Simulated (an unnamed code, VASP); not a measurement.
## Two plane-wave programs on Be3I2

INCAR

```
SYSTEM = Be3I2
PREC = Accurate
ENCUT = 600
EDIFF = 1E-6
ISMEAR = 0
SIGMA = 0.1
LREAL = .FALSE.
LASPH = .TRUE.
NELM = 80
ALGO = Normal
ISIF = 3
LWAVE = .FALSE.
LCHARG = .FALSE.
GGA = PE
IBRION = 2
NSW = 100
EDIFFG = -0.01
```

Contents of KPOINTS:

```
regular mesh
0
G
  10 10 4
  0 0 0
```

Contents of POSCAR:

```
Be3I2
1.0
    3.6005720711      0.0000000000      0.0000000000
    0.0000000000      3.6005720711      0.0000000000
    0.0000000000      0.0000000000      9.8654766058
Be I
3 2
Direct
    0.0000000000      0.0000000000      0.0000000000
    0.5000000000      0.5000000000      0.5000000000
    0.0000000000      0.0000000000      0.5000000000
    0.5000000000      0.0000000000      0.8418907127
    0.0000000000      0.5000000000      0.1581092873
```

Input for the unnamed code:

```yaml
crystal:
  lattice:
    - [3.6005720711, 0.0, 0.0]
    - [0.0, 3.6005720711, 0.0]
    - [0.0, 0.0, 9.8654766058]
  atoms:
    - { symbol: Be, position: [0.0, 0.0, 0.0] }
    - { symbol: Be, position: [0.5, 0.5, 0.5] }
    - { symbol: Be, position: [0.0, 0.0, 0.5] }
    - { symbol: I, position: [0.5, 0.0, 0.8418907127] }
    - { symbol: I, position: [0.0, 0.5, 0.1581092873] }
basis:
  ecutwfc: 420
kpoints:
  mp_grid: { grid: [10, 10, 4] }
hamiltonian:
  xc: pbe
scf:
  occupations: { method: gaussian, width: 0.1 }
output:
  forces: true
  stress: true
  eigenvalues: true
  write_density: true
  write_potential: true
  elf: true
  volumetric_format: npy
relax:
  adjacent_minimum: "off"
  f_tol: 0.01
  max_steps: 80
  cell: { stress_tol: 0.05 }
```

Change from the starting cell: ordered vacancies on the cation sites of antifluorite (P-4m2, No. 115).

Alike in both runs: task relaxation of cell and atoms; functional PBE; k mesh 10 × 10 × 4; occupations gaussian, width 0.1 eV; no spin polarisation.

|  | VASP | unnamed code |
| --- | --- | --- |
| version | VASP 6.6.1 | unnamed code |
| potentials or method | VASP PAW PBE potentials, release 64 (Be, I) | scalar-relativistic, plane waves, PAW |
| plane-wave cutoff (eV) | 600 | 420 |
| valence electrons in the cell | 20 | 40 |

|  | VASP | unnamed code | unnamed code less VASP |
| --- | --- | --- | --- |
| gap on the k mesh at the Fermi level, each at its own relaxed structure (eV) | none | none | - |
| relaxed volume (Å³/atom) | 33.11 | 31.09 | -2.022 |
| relaxed length of the cell vector where the two differ most in proportion (Å) | 13.226 | 12.413 | -0.8135 |

A gap of «none» marks a metal or a gap that the smearing closes. One of these differences is far larger than is usual between the two programs; its cause wasn't traced. VASP's potentials hold 20 valence electrons a cell and the unnamed code's 40, so a difference there can come from the potentials and not from the codes.

Neither program's run includes spin-orbit coupling. Noted on VASP's run: the volume moved by over 15 %.

Time and hardware:

|  | unnamed code | VASP |
| --- | --- | --- |
| wall time | 6.5 min | not given |
| run on | 1 thread | 1 core |
| processor | Arm Neoverse V1 | Intel Xeon Platinum 8259CL (Skylake/Cascade Lake) |
| launch command | `dft run input.yaml --threads 1 --pin off --max-ram 2048MiB --backend cpu --events-out ev --progress --plain --runs-dir out` | `mpirun -np 1 vasp_std > vasp.out` |

Each run was timed once on a shared host, so it is rough. The unnamed code's time covers its whole relaxation, of 15 steps. The unnamed code was a development build.
